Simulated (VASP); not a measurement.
Write the native input for VASP 6.6.1 that does the following.

```
Task                   : single point
Functional             : r2SCAN
Potentials or basis    : VASP PAW PBE potentials, release 64 (Pt_sv_GW)
Cutoff                 : 630 eV
k mesh                 : 17 × 17 × 9
Occupations            : fermi-dirac, width 0.05 eV
Spin                   : no spin polarisation
Dipole correction      : no
Further INCAR settings : ALGO = Normal; EDIFF = 1e-06; NBANDS = 25
```

Pt:

```
CELL_PARAMETERS angstrom
2.71694 0.00000 0.00000
-1.35847 2.35294 0.00000
0.00000 0.00000 4.72379
ATOMIC_POSITIONS crystal
Pt 0.33333 0.66667 0.25000
Pt 0.66667 0.33333 0.75000
```

This isn't the form of Pt at room conditions, which is fcc.

One way to write it, as run:

POSCAR

```
Pt
1.0
    2.7169419205      0.0000000000      0.0000000000
   -1.3584709603      2.3529407238      0.0000000000
    0.0000000000      0.0000000000      4.7237935282
Pt
2
Direct
    0.3333333333      0.6666666667      0.2500000000
    0.6666666667      0.3333333333      0.7500000000
```

INCAR.step1

```
ALGO     = Normal         # electronic algorithm
EDIFF    = 1E-5           # SCF threshold, eV
ENCUT    = 630            # plane-wave cutoff, eV
GGA      = PE             # functional
GGA_COMPAT= F            
ISMEAR   = -1             # smearing method
LASPH    = T              # aspherical terms in the spheres
LCHARG   = F              # write CHGCAR
LREAL    = F              # projectors in reciprocal space
LWAVE    = T              # write WAVECAR
NBANDS   = 25             # bands
NELM     = 120            # most SCF steps
PREC     = Accurate       # precision mode
SIGMA    = 0.05           # smearing width, eV
```

INCAR.step2

```
ALGO     = Normal         # electronic algorithm
EDIFF    = 1E-6           # SCF threshold, eV
ENCUT    = 630            # plane-wave cutoff, eV
GGA_COMPAT= F            
ISIF     = 2              # what is computed and relaxed
ISMEAR   = -1             # smearing method
ISTART   = 1            
LASPH    = T              # aspherical terms in the spheres
LCHARG   = F              # write CHGCAR
LMIXTAU  = T            
LREAL    = F              # projectors in reciprocal space
LWAVE    = F              # write WAVECAR
METAGGA  = R2SCAN         # meta-GGA
NBANDS   = 25             # bands
NELM     = 120            # most SCF steps
PREC     = Accurate       # precision mode
SIGMA    = 0.05           # smearing width, eV
```

KPOINTS

```
k-points
0
Gamma
  17 17 9
```

Potentials or basis: VASP PAW PBE potentials, release 64 (Pt_sv_GW).

Launch:

```console
$ cat potpaw_PBE.64/Pt_sv_GW/POTCAR > POTCAR
$ cp INCAR.step1 INCAR
$ mpirun -np 1 vasp_std > vasp.out
$ cp INCAR.step2 INCAR
$ mpirun -np 1 vasp_std > vasp.out
```

Results of the run:

```json
{
 "Pressure": "4.9 GPa",
 "Band gap on the k mesh": "zero (bands 18 and 19 overlap by 1.41 eV)"
}
```

Caveat: the cell stands under pressure; the PAW data sets were made with another functional, which shifts forces and pressure a little; spin-orbit coupling is left out, which moves the levels of the heavy elements.

Wall time 13 min on 1 thread of AMD EPYC 7R43 64-Core Processor (Zen 3), on a shared host, peak memory 0.24 GiB.
